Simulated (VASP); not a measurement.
# Li36Nb36CuO108 (a cell with a defect) in VASP: further runs

Runs on Li36Nb36CuO108 (a cell with a defect). Level: PBE. Tasks: single point.

All numbers are computed with VASP 6.6.1; they aren't measurements. Logs are shortened: lines on timing, memory, paths and dates and some standing lists are left out, and cuts for length are marked.

## Step 1: The cell of the first run

The cell holds a defect, 181 atoms: a = 15.570 Å, b = 15.570 Å, c = 11.101 Å, α = 62.13°, β = 62.13°, γ = 60.00°.

## Step 2: Single point, PBE, collinear spin

Input file INCAR:

```
ALGO = Normal
EDIFF = 1E-6
ENCUT = 520
GGA = PE
ISIF = 2
ISMEAR = -1
ISPIN = 2
LASPH = T
LCHARG = F
LMAXMIX = 4
LORBIT = 11
LREAL = Auto
LWAVE = F
MAGMOM = 0 0 0 0 0 0 0 0 0 0 0 0 0 0 0 0 0 0 0 0 0 0 0 0 0 0 0 0 0 0 0 0 0 0 0 0 0 0 0 0 0 0.04 0 0.03 0.08 0 0.09 0 0 0 0 0 0 0 0 0 0 0 0 0 0.04 0 0.03 0 0 0 0 0 0 0.08 0 0.1 0 0 0 0 0 0 0 0 0 0 0 0 0 0 0 -0.01 0 0 0 0 0 0 0 0 0 0 0 0 0 0 0 0 0 0 0 0 0 0 0 0 0 0 0 0 0 0 0 0 0 0 0 0 0 0 0 0 0 0 0 0 0 0 0 0 0 0 0 0 0 0 0 0 0 0 0 0 0 0 0 0 0 0 0 0 0 0 0 0 0 0 0 0 0 0 0 0 0 -0.01 0 0 -0.01 0 -0.01 -0.01 0 0 -0.01 0 0
NBANDS = 718
NCORE = 2
NELM = 150
NUPDOWN = 1.0
PREC = Accurate
SIGMA = 0.01
```

Input file KPOINTS:

```
k-points
0
Gamma
  1 1 1
```

Input file POSCAR:

```
Li36Nb36CuO108
1.0
   -7.7848504100     13.4837564300      0.0000000000
  -15.5697008100      0.0000000000      0.0000000000
   -5.1899002700      2.9963903200      9.3444465000
Li Nb O Cu
36 36 108 1
Direct
    0.0947068846      0.0945687271      0.0742147756
    0.2655216470      0.2602896184      0.3286396899
    0.0914532620      0.0955215069      0.5791463411
    0.2613787806      0.2621598846      0.8229258951
    0.0865999679      0.4314141516      0.0768885562
    0.2633417104      0.5936902803      0.3267870387
[... 173 lines left out ...]
    0.8709100137      0.9536795708      0.6536039347
    0.4816034788      0.2930257301      0.0591681915
```

Potentials or basis: VASP PAW PBE potentials, release 64 (Li_sv, Nb_sv, O, Cu).

Command:

```console
> cat potpaw_PBE.64/Li_sv/POTCAR potpaw_PBE.64/Nb_sv/POTCAR potpaw_PBE.64/O/POTCAR potpaw_PBE.64/Cu/POTCAR > POTCAR
> mpirun -np 8 vasp_gam > vasp.out
```

OUTCAR:

```text
EDIFF = 1E-6
   ENCUT = 520
   GGA = PE
   ISIF = 2
   ISMEAR = -1
   ISPIN = 2
   LASPH = T
   LORBIT = 11
   LREAL = Auto
   NELM = 150
   NUPDOWN = 1.0
   PREC = Accurate

 ion  position               nearest neighbor table
   1  0.095  0.095  0.074- 149 2.07 102 2.07  76 2.08  79 2.24  81 2.25  80 2.25
   2  0.266  0.260  0.329- 109 2.06  74 2.10  87 2.10 112 2.18  89 2.24
   3  0.091  0.096  0.579-  82 2.06 155 2.06 108 2.09  73 2.24  75 2.28
   4  0.261  0.262  0.823- 115 2.09  80 2.09  93 2.10 118 2.21  95 2.23  84 2.25
   5  0.087  0.431  0.077- 161 2.02  88 2.06  78 2.11  91 2.22  93 2.27
   6  0.263  0.594  0.327- 121 2.07  86 2.09  99 2.09 124 2.18
   7  0.093  0.428  0.575-  94 2.05 167 2.09  84 2.09  85 2.24  87 2.25
   8  0.262  0.595  0.829- 105 2.07  92 2.08 127 2.10 130 2.24 107 2.26
   9  0.090  0.763  0.079- 100 2.07 173 2.08  90 2.10 103 2.25 105 2.27
  10  0.262  0.927  0.326-  98 2.06 133 2.08  75 2.10 136 2.24 102 2.26  77 2.26
  11  0.092  0.762  0.576-  96 2.07 106 2.08 179 2.11  97 2.24  99 2.26  98 2.27
  12  0.261  0.930  0.827- 104 2.06  81 2.06 139 2.06  83 2.23 142 2.26
  13  0.430  0.094  0.081- 112 2.05 138 2.06  77 2.12 116 2.21 115 2.28
  14  0.591  0.256  0.338- 114 2.05 145 2.07 123 2.07 110 2.08
  15  0.427  0.091  0.594- 118 2.04 144 2.04  83 2.09 110 2.24
  16  0.600  0.258  0.811- 116 2.09 154 2.11 120 2.12 151 2.14 131 2.23 129 2.26 181 2.64
  17  0.428  0.463  0.060- 124 1.85 127 1.96 128 2.06 181 2.34  59 2.73
[... 150 lines left out ...]
 168  0.870  0.618  0.652-  68 1.87  35 2.04  45 2.19
 169  0.704  0.906  0.404-  61 1.89  22 2.07  70 2.12
 170  0.910  0.783  0.396-  45 1.91  70 2.07  34 2.11
 171  0.786  0.703  0.403-  69 1.87  30 2.07  70 2.18
 172  0.739  0.870  0.153-  70 1.94  33 2.05  63 2.09  22 2.21
 173  0.950  0.744  0.146-  70 1.92  47 2.07   9 2.08
 174  0.871  0.954  0.154-  70 1.88  25 2.06  39 2.15  34 2.26
 175  0.703  0.908  0.902-  63 1.89  24 2.07  72 2.12
 176  0.911  0.783  0.895-  47 1.93  72 2.03  36 2.12
 177  0.786  0.703  0.904-  71 1.88  32 2.05  72 2.16
 178  0.740  0.869  0.654-  72 1.98  61 2.00  35 2.07  24 2.28
 179  0.950  0.743  0.646-  72 1.92  45 2.06  11 2.11
 180  0.871  0.954  0.654-  72 1.89  27 2.08  37 2.13  36 2.28
 181  0.482  0.293  0.059- 129 1.85 114 1.86 112 1.95  17 2.34  50 2.46  55 2.58  16 2.64

  LATTYP: Found a base centered monoclinic cell.
 ALAT       =    23.9527366925
 B/A-ratio  =     0.6500176162
 C/A-ratio  =     0.4634541598
 COS(beta)  =    -0.3191201952

  Lattice vectors:

 A1 = (  -2.5949501400,  10.4873661100,  -9.3444465000)
 A2 = ( -10.3798005400,  -2.9963903200,  -9.3444465000)
 A3 = (  -5.1899002700,   2.9963903200,   9.3444465000)

Analysis of symmetry for initial positions (statically):
=====================================================================
 Subroutine PRICEL returns:
 Original cell was already a primitive cell.

 Routine SETGRP: Setting up the symmetry group for a
 base centered monoclinic supercell.

 Subroutine GETGRP returns: Found  1 space group operations
 (whereof  1 operations were pure point group operations)
 out of a pool of  4 trial point group operations.

The static configuration has the point symmetry C_1 .

Analysis of symmetry for dynamics (positions and initial velocities):
=====================================================================
 Subroutine PRICEL returns:
 Original cell was already a primitive cell.

 Routine SETGRP: Setting up the symmetry group for a
 base centered monoclinic supercell.

 Subroutine GETGRP returns: Found  1 space group operations
 (whereof  1 operations were pure point group operations)
 out of a pool of  4 trial point group operations.

The dynamic configuration has the point symmetry C_1 .

Analysis of structural, dynamic, and magnetic symmetry:
=====================================================================
 Subroutine PRICEL returns:
 Original cell was already a primitive cell.

 Routine SETGRP: Setting up the symmetry group for a
 base centered monoclinic supercell.

 Subroutine GETGRP returns: Found  1 space group operations
 (whereof  1 operations were pure point group operations)
[... 174 lines left out ...]
   number of dos      NEDOS =    301   number of ions     NIONS =    181
   total plane-waves  NPLWV = ******
   dimension x,y,z NGX =   120 NGY =  120 NGZ =   84
   dimension x,y,z NGXF=   240 NGYF=  240 NGZF=  168
   ions per type =              36  36 108   1
   NGX,Y,Z   is equivalent  to a cutoff of  12.81, 12.81, 12.58 a.u.
   NGXF,Y,Z  is equivalent  to a cutoff of  25.63, 25.63, 25.16 a.u.
 SYSTEM =  unknown system
   PREC   = accura    normal or accurate (medium, high low for compatibility)
   ISTART =      0    job   : 0-new  1-cont  2-samecut
   ICHARG =      2    charge: 1-file 2-atom 10-const
   ISPIN  =      2    spin polarized calculation?
   LNONCOLLINEAR =      F non collinear calculations
   LSORBIT =      F    spin-orbit coupling
   LASPH  =      T    aspherical Exc in radial PAW
   ENCUT  =  520.0 eV  38.22 Ry    6.18 a.u.  28.95 28.95 20.64*2*pi/ulx,y,z
   NELM   =    150;   NELMIN=  2; NELMDL= -5     # of ELM steps
   EDIFF  = 0.1E-05   stopping-criterion for ELM
   LREAL  =      T    real-space projection
   EDIFFG = 0.1E-04   stopping-criterion for IOM
   NSW    =      0    number of steps for IOM
   IBRION =     -1    ionic relax: 0-MD 1-quasi-New 2-CG
   NFREE  =      0    steps in history (QN), initial steepest desc. (CG)
   ISIF   =      2    stress and relaxation
   ISYM   =      2    0-nonsym 1-usesym 2-fastsym
   POTIM  = 0.5000    time-step for ionic-motion
   TEBEG  =    0.0;   TEEND  =   0.0 temperature during run
   PSTRESS=    0.0 pullay stress
   NELECT =    1235.0000    total number of electrons
   NUPDOWN=       1.0000    fix difference up-down
   EMIN   =  10.00;   EMAX   =-10.00  energy-range for DOS
   EFERMI =   0.00;   METHOD = LEGACY
   ISMEAR =    -1;   SIGMA  =   0.01  broadening in eV -4-tet -1-fermi 0-gaus
   EFERMI_NEDOS =   21; number of points for ismear=-14 and -15
   IALGO  =     38    algorithm
   IMIX   =      4    mixing-type and parameters
     AMIX     =   0.40;   BMIX     =  1.00
     AMIX_MAG =   1.60;   BMIX_MAG =  1.00
  volume/ion in A,a.u.               =      10.84        73.14
  Fermi-wavevector in a.u.,A,eV,Ry     =   1.403079  2.651436 26.784860  1.968632
  Thomas-Fermi vector in A             =   2.525777
   LORBIT       =     11    0 simple, 1 ext, 2 COOP (PROOUT), +10 PAW based schemes
   GGA     = PE    functional components
   LHFCALC =     F    Hartree Fock is set to
   AEXX    =    0.0000 exact exchange contribution
   IVDW    =     0    specifies the selected vdW correction
   LEPSILON=     F    determine dielectric tensor
   LRPA    =     F    only Hartree local field effects (RPA)
 spin polarized calculation
  energy-cutoff  :      520.00
  volume of cell :     1961.75
 maximum number of plane-waves:     26424
 NGX is ok and might be reduce to   108
   NGX = 57   NGY = 57   NGZ = 41

 number of electron    1234.9999977 magnetization       0.9999361

 Free energy of the ion-electron system (eV)
  ---------------------------------------------------
  ext. energy  EPLUGINS =         0.00000000
  ---------------------------------------------------
  free energy    TOTEN  =     -1440.47940081 eV

  energy without entropy =    -1440.47939942  energy(sigma->0) =    -1440.47940012

 E-fermi :   4.9874     XC(G=0): -10.7088

 val. band max:        6.6161563822   @ k =   0.0000   0.0000   0.0000
 cond. band min:       6.8591558457   @ k =   0.0000   0.0000   0.0000
 fundamental gap:      0.2429994635
 Fermi energy:         6.7376458687

 spin component 1

 k-point     1 :       0.0000    0.0000    0.0000
  band No.  band energies     occupation
      1     -50.9274      1.00000
      2     -50.9177      1.00000
      3     -50.9120      1.00000
      4     -50.9104      1.00000
      5     -50.8851      1.00000
      6     -50.8738      1.00000
[... 621 lines left out ...]
    628       7.0812      0.00000
    629       7.0994      0.00000
 Fermi energy:         4.9874457185

 spin component 2

 k-point     1 :       0.0000    0.0000    0.0000
  band No.  band energies     occupation
      1     -50.9272      1.00000
      2     -50.9152      1.00000
      3     -50.9116      1.00000
      4     -50.9077      1.00000
      5     -50.8831      1.00000
      6     -50.8734      1.00000
[... 621 lines left out ...]
    628       7.1085      0.00000
    629       7.1220      0.00000
 [bands above 629 left out]

------------------------ aborting loop because EDIFF is reached ----------------------------------------

  FORCE on cell =-STRESS in cart. coord.  units (eV):
  Direction    XX          YY          ZZ          XY          YZ          ZX
  --------------------------------------------------------------------------------------
  -------------------------------------------------------------------------------------
  Total        6.2773432      6.7368252      7.4624654     -0.3996691      4.2708922      1.7367003
  in kB        5.1267449      5.5020067      6.0946415     -0.3264122      3.4880640      1.4183738
  external PRESSURE =       5.5744643 kB  Pullay stress =       0.0000000 kB

 VOLUME and BASIS-vectors are now :
 -----------------------------------------------------------------------------
  energy-cutoff  :      520.00
  volume of cell :     1961.75
      direct lattice vectors                 reciprocal lattice vectors
    -7.784850410 13.483756430  0.000000000     0.000000000  0.074163309 -0.023781208
   -15.569700810  0.000000000  0.000000000    -0.064227310 -0.037081655 -0.023781208
    -5.189900270  2.996390320  9.344446500     0.000000000  0.000000000  0.107015434

 POSITION                                       TOTAL-FORCE (eV/Angst)
 -----------------------------------------------------------------------------------
     -2.59485      1.49938      0.69350         0.000169      0.000834     -0.002418
     -7.82529      4.56496      3.07096        -0.010815      0.012769     -0.006643
     -5.20490      2.96848      5.41180         0.000189     -0.003889     -0.000350
    -10.38745      5.99017      7.68979        -0.004810      0.004772      0.000061
     -7.79020      1.39808      0.71848        -0.001989      0.002012     -0.001454
    -12.98965      4.53002      3.05364         0.000334     -0.006971     -0.010151
[... 173 lines left out ...]
    -25.02055     13.70159      6.10757        -0.000210      0.013045     -0.002958
     -8.61861      6.67112      0.55289         0.181652      0.202143     -0.249789
 -----------------------------------------------------------------------------------
    total drift:                                0.045265     -0.030726      0.035460

  FREE ENERGIE OF THE ION-ELECTRON SYSTEM (eV)
  ---------------------------------------------------
  free  energy   TOTEN  =     -1440.4794008145 eV

  energy  without entropy=    -1440.4793994215  energy(sigma->0) =    -1440.47940012

 total charge

# of ion       s       p       d       tot
------------------------------------------
    1        2.013   0.046   0.000   2.059
    2        2.012   0.044   0.000   2.056
    3        2.013   0.045   0.000   2.058
    4        2.013   0.045   0.000   2.057
    5        2.014   0.047   0.000   2.060
    6        2.012   0.044   0.000   2.056
[... 173 lines left out ...]
  180        1.570   3.498   0.000   5.068
  181        0.447   0.489   9.281  10.217
--------------------------------------------------
tot        322.046 600.438  84.6141007.098

 magnetization (x)

# of ion       s       p       d       tot
------------------------------------------
    1       -0.000  -0.000   0.000  -0.000
    2       -0.000  -0.000   0.000  -0.000
    3       -0.000  -0.000   0.000  -0.000
    4       -0.000  -0.000   0.000  -0.000
    5       -0.000  -0.000   0.000  -0.000
    6       -0.000  -0.000   0.000  -0.000
[... 173 lines left out ...]
  180       -0.000  -0.004   0.000  -0.004
  181        0.000  -0.000   0.000   0.000
--------------------------------------------------
tot          0.003  -0.065   0.864   0.803
```

Run time: 14 min. Hardware: 8 MPI ranks of AMD EPYC 9R45 (Zen 5), shared host; peak memory 0.66 GiB.

What came out:

```yaml
Free_energy: -1440.4794 eV
Largest_force: 0.369 eV/Å
Net_moment: 1.00 μB per cell
Site_moments: Li -0.00, +0.00 (each value once); Nb +0.00, +0.06, +0.05, +0.13, +0.16, +0.01, +0.07, +0.14, +0.17 (each value once); O +0.00, -0.00, -0.01, +0.01 (each value once); Cu +0.00 μB
Valence_electrons_inside_the_program's_atomic_spheres: Li 2.06, 2.09, 2.05 (each value once); Nb 10.43, 10.44, 10.41, 10.45, 10.42, 10.40, 10.47 (each value once); O 5.07, 5.06, 5.04, 5.08, 5.02, 5.05 (each value once); Cu 10.22
```

Caveat: the k points lie up to 0.67 Å⁻¹ apart; the cutoff is under 1.25 times the usual one of these potentials, so pressure, stress and relaxed cells hold a basis-set (Pulay) error; the total moment is fixed, so each spin has its own Fermi level and the state may be an excited one.

## Step 3: Single point, PBE, collinear spin

Input file INCAR:

```
  ALGO = Normal
  EDIFF = 1E-6
  ENCUT = 520
  GGA = PE
  ISIF = 2
  ISMEAR = -1
  ISPIN = 2
  LASPH = T
  LCHARG = F
  LMAXMIX = 4
  LORBIT = 11
  LREAL = Auto
  LWAVE = F
  MAGMOM = 0 0 0 0 0 0 0 0 0 0 0 0 0 0 0 0 0 0 0 0 0 0 0 0 0 0 0 0 0 0 0 0 0 0 0 0 0 0 0 0 0 0.04 0 0.03 0.08 0 0.09 0 0 0 0 0 0 0 0 0 0 0 0 0 0.04 0 0.03 0 0 0 0 0 0 0.08 0 0.1 0 0 0 0 0 0 0 0 0 0 0 0 0 0 0 -0.01 0 0 0 0 0 0 0 0 0 0 0 0 0 0 0 0 0 0 0 0 0 0 0 0 0 0 0 0 0 0 0 0 0 0 0 0 0 0 0 0 0 0 0 0 0 0 0 0 0 0 0 0 0 0 0 0 0 0 0 0 0 0 0 0 0 0 0 0 0 0 0 0 0 0 0 0 0 0 0 0 0 -0.01 0 0 -0.01 0 -0.01 -0.01 0 0 -0.01 0 0
  NBANDS = 718
  NCORE = 2
  NELM = 150
  NUPDOWN = 1.0
  PREC = Accurate
  SIGMA = 0.01
```

KPOINTS is that of step 2.

Input file POSCAR:

```
Li36Nb36CuO108
1.0
   -7.7848504100     13.4837564300      0.0000000000
  -15.5697008100      0.0000000000      0.0000000000
   -5.1899002700      2.9963903200      9.3444465000
Li Nb O Cu
36 36 108 1
Direct
    0.0946355068      0.0949611154      0.0741631941
    0.2637497151      0.2593638768      0.3298812830
    0.0921802220      0.0954834844      0.5784214185
    0.2610009088      0.2620696073      0.8217538620
    0.0868785754      0.4311968235      0.0773952743
    0.2642681620      0.5929739411      0.3276937805
[... 173 lines left out ...]
    0.8707089879      0.9535221630      0.6537763366
    0.4408302916      0.3242156943      0.1032067549
```

Potentials or basis: VASP PAW PBE potentials, release 64 (Li_sv, Nb_sv, O, Cu).

Command:

```console
> cat potpaw_PBE.64/Li_sv/POTCAR potpaw_PBE.64/Nb_sv/POTCAR potpaw_PBE.64/O/POTCAR potpaw_PBE.64/Cu/POTCAR > POTCAR
> mpirun -np 8 vasp_gam > vasp.out
```

It took 35 min on 8 MPI ranks of Intel Xeon Platinum 8259CL at 2.50GHz (Skylake/Cascade Lake), shared host; peak memory 0.68 GiB.

It converged, with:

* Free energy: -1440.2073 eV
* Largest force: 0.061 eV/Å
* Net moment: 1.00 μB per cell
* Site moments: Li -0.00, +0.00 (each value once); Nb +0.00, +0.07, +0.05, +0.14, +0.15, +0.01, +0.06, +0.13, +0.17 (each value once); O -0.00, +0.00, -0.01 (each value once); Cu +0.00 μB
* Valence electrons inside the program's atomic spheres: Li 2.06, 2.05, 2.14 (each value once); Nb 10.43, 10.44, 10.45, 10.41, 10.42, 10.50 (each value once); O 5.07, 5.06, 5.05, 5.08, 5.02, 5.09, 5.04 (each value once); Cu 10.15

Caveat: the k points lie up to 0.67 Å⁻¹ apart; the cutoff is under 1.25 times the usual one of these potentials, so pressure, stress and relaxed cells hold a basis-set (Pulay) error; the total moment is fixed, so each spin has its own Fermi level and the state may be an excited one.
